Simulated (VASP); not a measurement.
B48N47 (a cell with a defect), 95 atoms in the cell. The cell holds a defect, 95 atoms: a = 7.623 Å, b = 8.802 Å, c = 8.407 Å, α = 90.00°, β = 90.00°, γ = 90.00°. 

```yaml
Program: VASP 6.6.1
Task: single point
Functional: HSE06
Potentials_or_basis: VASP PAW PBE potentials, release 64 (B, N)
Cutoff: 520 eV
k_mesh: 1 × 1 × 1, shifted
Occupations: fermi-dirac, width 0.05 eV
Spin: collinear spin
Dipole_correction: no
Grid_for_exact_exchange_PRECFOCK: Fast
Further_INCAR_settings: LREAL = Auto; ALGO = Normal; EDIFF = 1e-06; NBANDS = 246; ISYM = 0
Share_of_exact_exchange: 0.25
Screening_parameter: 0.2079 1/Å
```

Potentials or basis: VASP PAW PBE potentials, release 64 (B, N).

Command:

```console
$ cat potpaw_PBE.64/B/POTCAR potpaw_PBE.64/N/POTCAR > POTCAR
$ cp INCAR.step1 INCAR
$ mpirun -np 8 vasp_std > vasp.out
$ cp INCAR.step2 INCAR
$ mpirun -np 8 vasp_std > vasp.out
```

Hardware: 8 MPI ranks on Intel(R) Xeon(R) Platinum 8488C (Sapphire Rapids), with other jobs on the host.

Problem. Estimate the wall time of this run.

Solution. It took 2.5 h on 8 MPI ranks on Intel(R) Xeon(R) Platinum 8488C (Sapphire Rapids), on a shared host, peak memory 0.65 GiB a rank. Counts: k points 4.
